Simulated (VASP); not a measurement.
# NaCl (P6_3mc) in VASP: relaxation of cell and atoms with PBE

Aim: the relaxation of cell and atoms of NaCl with PBE.

Program: VASP 6.6.1. These are calculated values, not measurements. Logs are shortened: lines on timing, memory, paths and dates and some standing lists are left out, and cuts for length are marked.

### 1 The cell of the first run

The structure is hexagonal, space group P6_3mc (No. 186). The conventional cell has a = 4.334 Å, b = 4.334 Å, c = 6.954 Å, α = 90.00°, β = 90.00°, γ = 120.00°. Na (site symmetry 3m) has 4 Cl at 2.63 to 2.65 Å within 3.5 Å. Cl (site symmetry 3m) has 4 Na at 2.63 to 2.65 Å within 3.5 Å.

The cell was built from a structure type or drawn by symmetry, and may not be a known phase.

### 2 Relaxation of cell and atoms, PBE

INCAR

```
SYSTEM = NaCl
ALGO = Fast
EDIFF = 1E-6
EDIFFG = -0.01
ENCUT = 600
GGA = PE
IBRION = 2
ISIF = 3
ISMEAR = 0
LASPH = .TRUE.
LCHARG = .FALSE.
LREAL = .FALSE.
LWAVE = .FALSE.
NELM = 100
NSW = 100
PREC = Accurate
SIGMA = 0.02
```

KPOINTS

```
k-points
0
G
  6 6 4
  0 0 0
```

POSCAR

```
NaCl
1.0
    4.3335781200      0.0000000000      0.0000000000
   -2.1667890600      3.7529887400      0.0000000000
    0.0000000000      0.0000000000      6.9539302600
Na Cl
2 2
Direct
    0.3333333300      0.6666666700      0.9968416700
    0.6666666700      0.3333333300      0.4968416700
    0.3333333300      0.6666666700      0.3781583300
    0.6666666700      0.3333333300      0.8781583300
```

Potentials or basis: VASP PAW PBE potentials, release 64 (Na_pv, Cl).

Started as:

```
$ cat potpaw_PBE.64/Na_pv/POTCAR potpaw_PBE.64/Cl/POTCAR > POTCAR
$ mpirun -np 1 vasp_std > vasp.out
```

OUTCAR:

```text
SYSTEM = NaCl
   EDIFF = 1E-6
   EDIFFG = -0.01
   ENCUT = 600
   GGA = PE
   IBRION = 2
   ISIF = 3
   ISMEAR = 0
   LASPH = .TRUE.
   LREAL = .FALSE.
   NELM = 100
   NSW = 100
   PREC = Accurate

 ion  position               nearest neighbor table
   1  0.333  0.667  0.997-   4 2.63   4 2.63   4 2.63   3 2.65
   2  0.667  0.333  0.497-   3 2.63   3 2.63   3 2.63   4 2.65
   3  0.333  0.667  0.378-   2 2.63   2 2.63   2 2.63   1 2.65
   4  0.667  0.333  0.878-   1 2.63   1 2.63   1 2.63   2 2.65

  LATTYP: Found a hexagonal cell.
 ALAT       =     4.3335781200
 C/A-ratio  =     1.6046624908

  Lattice vectors:

 A1 = (   4.3335781200,   0.0000000000,   0.0000000000)
 A2 = (  -2.1667890600,   3.7529887400,   0.0000000000)
 A3 = (   0.0000000000,   0.0000000000,   6.9539302600)

Analysis of symmetry for initial positions (statically):
=====================================================================
 Subroutine PRICEL returns:
 Original cell was already a primitive cell.

 Routine SETGRP: Setting up the symmetry group for a
 hexagonal supercell.

 Subroutine GETGRP returns: Found 12 space group operations
 (whereof  6 operations were pure point group operations)
 out of a pool of 24 trial point group operations.

The static configuration has the point symmetry C_3v.
 The point group associated with its full space group is C_6v.

Analysis of symmetry for dynamics (positions and initial velocities):
=====================================================================
 Subroutine PRICEL returns:
 Original cell was already a primitive cell.

 Routine SETGRP: Setting up the symmetry group for a
 hexagonal supercell.

 Subroutine GETGRP returns: Found 12 space group operations
 (whereof  6 operations were pure point group operations)
 out of a pool of 24 trial point group operations.

The dynamic configuration has the point symmetry C_3v.
 The point group associated with its full space group is C_6v.

 Subroutine INISYM returns: Found 12 space group operations
 (whereof  6 operations are pure point group operations),
 and found     1 'primitive' translations

----------------------------------------------------------------------------------------

                                     Primitive cell

  volume of cell :     113.0978

  direct lattice vectors                    reciprocal lattice vectors
[... 89 lines left out ...]
   EDIFFG = -.1E-01   stopping-criterion for IOM
   NSW    =    100    number of steps for IOM
   IBRION =      2    ionic relax: 0-MD 1-quasi-New 2-CG
   NFREE  =      1    steps in history (QN), initial steepest desc. (CG)
   ISIF   =      3    stress and relaxation
   ISYM   =      2    0-nonsym 1-usesym 2-fastsym
   POTIM  = 0.5000    time-step for ionic-motion
   TEBEG  =    0.0;   TEEND  =   0.0 temperature during run
   PSTRESS=    0.0 pullay stress
   NELECT =      28.0000    total number of electrons
   NUPDOWN=      -1.0000    fix difference up-down
   EMIN   =  10.00;   EMAX   =-10.00  energy-range for DOS
   EFERMI =   0.00;   METHOD = LEGACY
   ISMEAR =     0;   SIGMA  =   0.02  broadening in eV -4-tet -1-fermi 0-gaus
   EFERMI_NEDOS =   21; number of points for ismear=-14 and -15
   IALGO  =     68    algorithm
   IMIX   =      4    mixing-type and parameters
     AMIX     =   0.40;   BMIX     =  1.00
     AMIX_MAG =   1.60;   BMIX_MAG =  1.00
  volume/ion in A,a.u.               =      28.27       190.81
  Fermi-wavevector in a.u.,A,eV,Ry     =   1.027960  1.942562 14.377293  1.056701
  Thomas-Fermi vector in A             =   2.161932
   LORBIT       =      0    0 simple, 1 ext, 2 COOP (PROOUT), +10 PAW based schemes
   GGA     = PE    functional components
   LHFCALC =     F    Hartree Fock is set to
   AEXX    =    0.0000 exact exchange contribution
   IVDW    =     0    specifies the selected vdW correction
   LEPSILON=     F    determine dielectric tensor
   LRPA    =     F    only Hartree local field effects (RPA)
 conjugate gradient relaxation of ions
 non-spin polarized calculation
 RMM-DIIS sequential band-by-band and
 Gauss-broadening in eV      SIGMA  =   0.02
  energy-cutoff  :      600.00
  volume of cell :      113.10
 maximum number of plane-waves:      3807
 NGX is ok and might be reduce to    36
   NGX = 17   NGY = 17   NGZ = 27

--------------------------------------- Ionic step        1  -------------------------------------------

 number of electron      27.9999987 magnetization

 Free energy of the ion-electron system (eV)
  ---------------------------------------------------
  ext. energy  EPLUGINS =         0.00000000
  ---------------------------------------------------
  free energy    TOTEN  =       -13.27169559 eV

  energy without entropy =      -13.27169559  energy(sigma->0) =      -13.27169559

------------------------ aborting loop because EDIFF is reached ----------------------------------------

  FORCE on cell =-STRESS in cart. coord.  units (eV):
  Direction    XX          YY          ZZ          XY          YZ          ZX
  --------------------------------------------------------------------------------------
  -------------------------------------------------------------------------------------
  Total        1.2378576      1.2378576      0.9034061      0.0000000     -0.0000000      0.0000000
  in kB       17.5358592     17.5358592     12.7979202      0.0000000     -0.0000000      0.0000000
  external PRESSURE =      15.9565462 kB  Pullay stress =       0.0000000 kB
[... 95 lines left out ...]
  FREE ENERGIE OF THE ION-ELECTRON SYSTEM (eV)
  ---------------------------------------------------
  free  energy   TOTEN  =       -13.3140905908 eV

  energy  without entropy=      -13.3140905908  energy(sigma->0) =      -13.31409059

[... ionic steps 4 to 26 ...]

--------------------------------------- Ionic step       27  -------------------------------------------

 number of electron      27.9999998 magnetization

------------------------ aborting loop because EDIFF is reached ----------------------------------------
[... 71 lines left out ...]
--------------------------------------- Ionic step       29  -------------------------------------------

 number of electron      28.0000019 magnetization

 Free energy of the ion-electron system (eV)
  ---------------------------------------------------
  ext. energy  EPLUGINS =         0.00000000
  ---------------------------------------------------
  free energy    TOTEN  =       -13.43062718 eV

  energy without entropy =      -13.43062718  energy(sigma->0) =      -13.43062718

 E-fermi :  -1.6928     XC(G=0):  -7.0673

 val. band max:       -1.8669999538   @ k =   0.0000   0.0000   0.0000
 cond. band min:       2.8733693043   @ k =   0.0000   0.0000   0.0000
 fundamental gap:      4.7403692581
 Fermi energy:        -1.6927594315

 k-point     1 :       0.0000    0.0000    0.0000
  band No.  band energies     occupation
      1     -22.8098      2.00000
      2     -22.8098      2.00000
      3     -22.8090      2.00000
      4     -22.8033      2.00000
      5     -22.8033      2.00000
      6     -22.7920      2.00000
[... 461 lines left out ...]
  FREE ENERGIE OF THE ION-ELECTRON SYSTEM (eV)
  ---------------------------------------------------
  free  energy   TOTEN  =       -13.4306271774 eV

  energy  without entropy=      -13.4306271774  energy(sigma->0) =      -13.43062718

 reached required accuracy - stopping structural energy minimisation
```

It took 7 min on 1 thread of Intel Xeon 6975P-C (Granite Rapids), shared host; peak memory 0.28 GiB.

Results:

```yaml
Free_energy: -13.4306 eV
Relaxed_volume: 27.96 Å³/atom
Relaxed_cell: a = 4.773 Å, b = 4.773 Å, c = 5.669 Å, α = 90.00°, β = 90.00°, γ = 120.00°
Space_group_after_relaxing_to_0.1_Å: P6_3/mmc (No. 194)
Energy_gained_by_relaxing: 39.7 meV/atom
Ionic_steps: 29
Pressure_after_relaxing: 0.0 GPa
Largest_force_after_relaxing: 0.009 eV/Å
Band_gap_on_the_k_mesh: 4.74 eV
```

Forces on the atoms (eV/Å):
```
Na   0.000  0.000 -0.009
Na   0.000  0.000 -0.009
Cl   0.000  0.000  0.009
Cl   0.000  0.000  0.009
```

Step by step:
| step | energy change (eV) | largest force (eV/Å) | pressure (GPa) | volume (Å³) |
| --- | --- | --- | --- | --- |
| 1 | 0.0000 | 0.0004 | 1.60 | 113.10 |
| 2 | -0.0330 | 0.0135 | 0.71 | 117.77 |
| 3 | -0.0424 | 0.0206 | 0.07 | 121.95 |
| 4 | -0.0424 | 0.0212 | -0.06 | 122.45 |
| 5 | -0.0424 | 0.0210 | 0.00 | 122.24 |
| 6 | -0.0426 | 0.0216 | -0.01 | 122.23 |
| 7 | -0.0431 | 0.0214 | 0.00 | 122.19 |
| 8 | -0.0440 | 0.0235 | -0.01 | 122.11 |
| 9 | -0.0453 | 0.0288 | -0.02 | 121.93 |
| 10 | -0.0465 | 0.0419 | -0.04 | 121.52 |
| 11 | -0.0469 | 0.0348 | 0.00 | 121.43 |
| 12 | -0.0478 | 0.0206 | -0.01 | 121.17 |
| 13 | -0.0487 | 0.0064 | 0.01 | 120.65 |
| 14 | -0.0488 | 0.0107 | -0.01 | 120.53 |
| 15 | -0.0487 | 0.0219 | 0.00 | 120.29 |
| 16 | -0.0490 | 0.0250 | 0.04 | 120.16 |
| 17 | -0.0500 | 0.0245 | 0.02 | 119.74 |
| 18 | -0.0535 | 0.0214 | 0.01 | 118.89 |
| 19 | -0.0685 | 0.0033 | -0.03 | 117.11 |
| 20 | -0.1334 | 0.0638 | -0.08 | 113.18 |
| 21 | 0.7094 | 2.2964 | 5.78 | 103.81 |
| 22 | -0.1258 | 0.1185 | 0.03 | 112.85 |
| 23 | -0.1322 | 0.0954 | 0.82 | 108.57 |
| 24 | -0.1459 | 0.1130 | 0.19 | 111.35 |
| 25 | -0.1535 | 0.0541 | 0.38 | 109.98 |
| 26 | -0.1536 | 0.0691 | 0.34 | 110.22 |
| 27 | -0.1537 | 0.0123 | -0.50 | 114.94 |
| 28 | -0.1578 | 0.0366 | -0.10 | 112.54 |
| 29 | -0.1589 | 0.0095 | 0.02 | 111.85 |

Final structure:
```yaml
crystal:
  lattice:
    - [4.77293, 0.00000, 0.00000]
    - [-2.38647, 4.13348, 0.00000]
    - [0.00000, 0.00000, 5.66926]
  atoms:
    - { symbol: Na, position: [0.33333, 0.66667, 0.93829] }
    - { symbol: Na, position: [0.66667, 0.33333, 0.43829] }
    - { symbol: Cl, position: [0.33333, 0.66667, 0.43671] }
    - { symbol: Cl, position: [0.66667, 0.33333, 0.93671] }
```

Caveat: a cell axis changed by over 15 % at a fixed basis, so the end point is rough.
